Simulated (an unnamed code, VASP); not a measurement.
CdS in VASP and in the unnamed code

```
CELL_PARAMETERS angstrom
0.00000 2.87825 2.87825
2.87825 0.00000 2.87825
2.87825 2.87825 0.00000
ATOMIC_POSITIONS crystal
Cd 0.00000 0.00000 0.00000
S 0.25000 0.25000 0.25000
```

Alike in both runs: functional LDA; k mesh 8 × 8 × 8; occupations gaussian, width 0.02 eV; no spin polarisation.

The unnamed code relaxed the structure, and its values are those at the end. VASP's run is a single point on that final structure, the one shown.

```csv
,VASP,unnamed code
version,VASP 6.6.1,unnamed code
potentials or method,"VASP PAW LDA potentials, release 64 (Cd, S), cutoff 500 eV","scalar-relativistic, plane waves, PAW"
valence electrons in the cell,18,26
```

The unnamed code gave:

```
gap on the k mesh at the Fermi level (eV) : 0.95
least direct gap on the mesh (eV)         : 0.95
pressure (GPa)                            : 0.0
```

Task: What did VASP give for the same quantities?

Result: gap on the k mesh at the Fermi level (eV): 0.98; least direct gap on the mesh (eV): 0.98; pressure (GPa): 0.6.

LDA's correlation is that of Perdew and Zunger in VASP and of Perdew and Wang (1992) in the unnamed code. VASP's potentials hold 18 valence electrons a cell and the unnamed code's 26, so a difference there can come from the potentials and not from the codes.

How long it took:

|  | VASP | unnamed code |
| --- | --- | --- |
| wall time | not given | 2.7 s |
| run on | 1 core | 4 threads |
| processor | Intel Xeon Platinum 8488C (Sapphire Rapids) | AMD EPYC 7R43 (Zen 3) |
| launch command | `mpirun -np 1 vasp_std > vasp.out` | `dft run input.yaml --threads 4 --pin off --max-ram 12288MiB --backend cpu --events-out ev --progress --plain --runs-dir out` |

Each time is that of a single run on a shared host, so it is rough. The unnamed code's time covers its whole relaxation, of 3 steps. The unnamed code was a development build. These times show the scale of the cost.
